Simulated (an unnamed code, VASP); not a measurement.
**Two plane-wave programs on BaTl2B**

```
CELL_PARAMETERS angstrom
3.67170 0.00000 0.00000
-1.83585 3.17979 0.00000
0.00000 0.00000 16.43279
ATOMIC_POSITIONS crystal
Ba 0.33333 0.66667 0.75000
Ba 0.66667 0.33333 0.25000
Tl 0.33333 0.66667 0.41400
Tl 0.66667 0.33333 0.91400
Tl 0.66667 0.33333 0.58600
Tl 0.33333 0.66667 0.08600
B 0.00000 0.00000 0.50000
B 0.00000 0.00000 0.00000
```

Alike in both runs: task relaxation of cell and atoms; functional PBE; k mesh 6 × 6 × 1; occupations gaussian, width 0.1 eV; no spin polarisation.

```csv
,VASP,unnamed code
version,VASP 6.6.1,unnamed code
potentials or method,"VASP PAW PBE potentials, release 64 (Ba_sv, Tl_d, B), cutoff 600 eV","scalar-relativistic, plane waves, PAW"
valence electrons in the cell,78,78
```

|  | VASP | unnamed code | unnamed code less VASP |
| --- | --- | --- | --- |
| gap on the k mesh at the Fermi level, each at its own relaxed structure (eV) | none | none | - |
| relaxed volume (Å³/atom) | 28.56 | 28.20 | -0.359 |
| relaxed cell length with the largest relative difference (Å) | 13.041 | 12.909 | -0.1320 |

A gap of «none» marks a metal or a gap that the smearing closes.

The k mesh is coarse, so the values compare programs but aren't converged. Spin-orbit coupling is off throughout. Noted on VASP's run: the volume moved by over 15 %.

Run times:

- unnamed code: 38 s of wall time on 1 thread of an Intel Xeon 6975P-C (Granite Rapids), started by `dft run input.yaml --threads 1 --pin off --max-ram 2560MiB --backend cpu --events-out ev --progress --plain --runs-dir out`.

Each run was timed once on a shared host, so it is rough. The unnamed code's time covers its whole relaxation, of 14 steps. The unnamed code was a development build. These times show the scale of the cost.
